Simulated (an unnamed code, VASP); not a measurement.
## One calculation of Sb, two programs

```
Sb
1.0
     3.12240    0.00000    0.00000
     0.00000    4.34752    0.00000
    -0.03891    0.00000    4.40585
Sb
2
Direct
  0.01139 0.25000 0.24117
  0.98861 0.75000 0.75883
```

Alike in both runs: functional PBEsol; k mesh 5 × 4 × 4; occupations fermi-dirac, width 0.05 eV; no spin polarisation.

```csv
,VASP,unnamed code
version,VASP 6.6.1,unnamed code
potentials or method,"VASP PAW PBE potentials, release 64 (Sb)",unnamed-code PAW
plane-wave cutoff (eV),520,420
valence electrons in the cell,10,30
task,single point,projected density of states
```

|  | VASP | unnamed code | unnamed code less VASP |
| --- | --- | --- | --- |
| gap on the k mesh at the Fermi level (eV) | none | none | - |
| pressure (GPa) | -2.0 | -2.1 | -0.09 |
| traceless stress, the component that is largest in VASP (GPa) | -1.44 | -1.44 | 0.000 |
| rms of the force components (eV/Å) | 0.132 | 0.126 | -0.0063 |

VASP's potentials were made for PBE, not for PBEsol. Atom by atom the forces differ by 0.006 eV/Å (rms over components). A gap of «none» marks a metal or a gap that the smearing closes. With one functional, cell and mesh, what is left measures potentials, basis and numerics. VASP's potentials hold 10 valence electrons a cell and the unnamed code's 30, so a difference there can come from the potentials and not from the codes.

The k mesh is coarse, so the values compare programs but aren't converged. Spin-orbit coupling is off throughout.

Cost of the runs:

- unnamed code: 3.3 s of wall time on 2 threads of an Arm Neoverse V2, started by `dft run input.yaml --threads 2 --pin off --max-ram 5632MiB --backend cpu --events-out ev --progress --plain --runs-dir out`.

Each time is that of a single run on a host shared with other jobs, which can slow it. A run may also have computed things that aren't shown. The unnamed code was a development build. These times show the scale of the cost.
